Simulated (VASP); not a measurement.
A run of VASP 6.6.1 is set up as follows.

File INCAR:

```
SYSTEM = HoMoN2
PREC     = Accurate       ! precision mode
ENCUT    = 600            ! plane-wave cutoff, eV
EDIFF    = 1E-6           ! SCF threshold, eV
ISMEAR   = 0              ! smearing method
SIGMA    = 0.15           ! smearing width, eV
LREAL    = .False.        ! projectors in reciprocal space
LASPH    = .True.         ! aspherical terms in the spheres
NELM     = 200            ! most SCF steps
ALGO     = Normal         ! electronic algorithm
ISIF     = 2              ! what is computed and relaxed
LWAVE    = .False.        ! write WAVECAR
LCHARG   = .False.        ! write CHGCAR
ISPIN    = 2              ! spin polarisation
MAGMOM   = 0 1 0 0        ! initial moments
LORBIT   = 11             ! projections on sites
LMAXMIX  = 6              ! l up to which the mixer works
GGA      = PE             ! functional
NBANDS   = 28             ! bands
GGA_COMPAT= .False.
```

File KPOINTS:

```
Automatic mesh
0
Gamma
  5 5 2
  0 0 0
```

POSCAR

```
HoMoN2
1.0
    3.3205355327      0.0000000000      0.0000000000
   -1.6602677664      2.8756681255      0.0000000000
    0.0000000000      0.0000000000      7.9662416283
Ho Mo N
1 1 2
Direct
    0.0000000000      0.0000000000      0.5000000000
    0.0000000000      0.0000000000      0.0000000000
    0.0000000000      0.0000000000      0.7693643139
    0.0000000000      0.0000000000      0.2306356861
```

Potentials or basis: VASP PAW PBE potentials, release 64 (Ho_3, Mo_sv, N), 4f in core.

The run is started by

```console
$ cat potpaw_PBE.64/Ho_3/POTCAR potpaw_PBE.64/Mo_sv/POTCAR potpaw_PBE.64/N/POTCAR > POTCAR
$ mpirun -np 1 vasp_std > vasp.out
```

Predict the largest force.

0.058 eV/Å.

Estimate the pressure.

0.5 GPa.

What does it give for the net moment?

-0.01 μB per cell.

Stress tensor (GPa, compression positive):
```
0.24 0.00 0.00
0.00 0.24 0.00
0.00 0.00 0.98
```

Caveat: the k points lie up to 0.44 Å⁻¹ apart; the magnetic or orbital state may not be the lowest; the moments typed at the start vanished in this run.

The PBE single point behind this (4 atoms in its input) needed 48 s of wall time on one MPI rank of Intel Xeon 6975P-C (Granite Rapids). The host was shared, so the time is rough.
